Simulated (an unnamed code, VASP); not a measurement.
**Two plane-wave programs on TaN**

```xyz
8
Lattice="1.4533 -2.5172 0.0000 0.0000 0.0000 -2.8514 8.5032 4.9093 0.0000" Properties=species:S:1:pos:R:3 pbc="T T T"
Ta    8.7198    3.3563   -1.4257
Ta    1.4534    0.8391   -1.4257
Ta    4.3600    0.8391   -1.4257
Ta    5.8133    3.3563   -1.4257
N     7.2665    4.1953    0.0000
N     1.4534   -0.8390    0.0000
N     2.9067    1.6782    0.0000
N     5.8133    1.6782    0.0000
```

Alike in both runs: task single point; functional LDA; k mesh 15 × 15 × 5; occupations gaussian, width 0.15 eV; no spin polarisation.

```csv
,VASP,unnamed code
version,VASP 6.6.1,unnamed code
potentials or method,"VASP PAW LDA potentials, release 64 (Ta_sv_GW, N)","scalar-relativistic, plane waves, PAW"
plane-wave cutoff (eV),700,520
valence electrons in the cell,72,72
```

VASP gave:

```
gap on the k mesh at the Fermi level (eV)                     : none
pressure (GPa)                                                : 14.3
traceless stress, the component that is largest in VASP (GPa) : 7.18
rms of the force components (eV/Å)                            : 1.502
```

Task: Estimate the unnamed code's values.

Result: gap on the k mesh at the Fermi level (eV): none; pressure (GPa): 13.0; traceless stress, the component that is largest in VASP (GPa): 7.15; rms of the force components (eV/Å): 1.487.

The unnamed code warns that its potentials were made for another functional, while VASP's fit it. LDA's correlation is that of Perdew and Zunger in VASP and of Perdew and Wang (1992) in the unnamed code. Atom by atom the forces differ by 0.016 eV/Å (rms over components). A gap of «none» marks a metal or a gap that the smearing closes.

Spin-orbit coupling is off throughout.

Time and hardware:

- unnamed code: 82 s of wall time on 2 threads of an Arm Neoverse N1, started by `dft run input.yaml --threads 2 --pin off --max-ram 4096MiB --backend cpu --events-out ev --progress --plain --runs-dir out`.

Each time is that of a single run on a shared host, so it is rough. A run may also have computed things that aren't shown. The unnamed code was a development build.
